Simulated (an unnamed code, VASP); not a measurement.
**GdN: VASP beside the unnamed code**

Contents of INCAR:

```
SYSTEM = GdN
  PREC = Accurate
  ENCUT = 600
  EDIFF = 1E-7
  ISMEAR = 0
  SIGMA = 0.1
  LREAL = .FALSE.
  LASPH = .TRUE.
  NELM = 200
  ALGO = Normal
  ISIF = 3
  LWAVE = .FALSE.
  LCHARG = .FALSE.
  ISPIN = 2
  MAGMOM = 7.55 0
  LORBIT = 11
  LMAXMIX = 6
  GGA = PE
  IBRION = 2
  NSW = 100
  EDIFFG = -0.005
  GGA_COMPAT = .FALSE.
  NELMIN = 4
```

File KPOINTS:

```
regular mesh
0
G
  14 14 14
  0 0 0
```

The input POSCAR:

```
GdN
1.0
    0.0000000000      2.4994985661      2.4994985661
    2.4994985661      0.0000000000      2.4994985661
    2.4994985661      2.4994985661      0.0000000000
Gd N
1 1
Direct
    0.5000000000      0.5000000000      0.5000000000
    0.0000000000      0.0000000000      0.0000000000
```

Input for the unnamed code:

```yaml
crystal:
  lattice:
    - [0.0, 2.4994985661, 2.4994985661]
    - [2.4994985661, 0.0, 2.4994985661]
    - [2.4994985661, 2.4994985661, 0.0]
  atoms:
    - { symbol: Gd, position: [0.5, 0.5, 0.5], spin: 7.55 }
    - { symbol: "N", position: [0.0, 0.0, 0.0] }
basis:
  ecutwfc: 420
kpoints:
  mp_grid: { grid: [14, 14, 14] }
hamiltonian:
  xc: pbe
scf:
  occupations: { method: gaussian, width: 0.1 }
output:
  forces: true
  stress: true
  eigenvalues: true
  populations: true
magnetization:
  spin_polarized: true
relax:
  adjacent_minimum: "off"
  f_tol: 0.005
  max_steps: 80
  cell: { stress_tol: 0.05 }
```

Alike in both runs: task relaxation of cell and atoms; functional PBE; k mesh 14 × 14 × 14; occupations gaussian, width 0.1 eV; collinear spin.

```csv
,VASP,unnamed code
version,VASP 6.6.1,unnamed code
potentials or method,"VASP PAW PBE potentials, release 64 (Gd, N)","scalar-relativistic, plane waves, PAW"
plane-wave cutoff (eV),600,420
valence electrons in the cell,23,23
```

```csv
,VASP,unnamed code,unnamed code less VASP
"gap on the k mesh at the Fermi level, each at its own relaxed structure (eV)",none,none,-
net moment per atom (μB),3.50,3.50,0.000
size of the moment on the site where the two differ most (μB),6.80,6.86,+0.061
relaxed volume (Å³/atom),15.47,15.48,+0.005
relaxed length of the cell vector where the two differ most in proportion (Å),3.524,3.525,+0.0004
```

Site moments also hang on the region over which each program counts them. A gap of «none» marks a metal or a gap that the smearing closes.

Spin-orbit coupling is off throughout.

Run times:

|  | VASP | unnamed code |
| --- | --- | --- |
| wall time | not given | 8.5 s |
| run on | 1 core | 4 threads |
| processor | Intel Xeon 6975P-C (Granite Rapids) | Arm Neoverse V2 |
| launch command | `mpirun -np 1 vasp_std > vasp.out` | `dft run input.yaml --threads 4 --pin off --max-ram 10240MiB --backend cpu --events-out ev --progress --plain --runs-dir out` |

Each time is that of a single run on a shared host, so it is rough. The unnamed code's time covers its whole relaxation, of 4 steps. The unnamed code was a development build. These times show the scale of the cost.
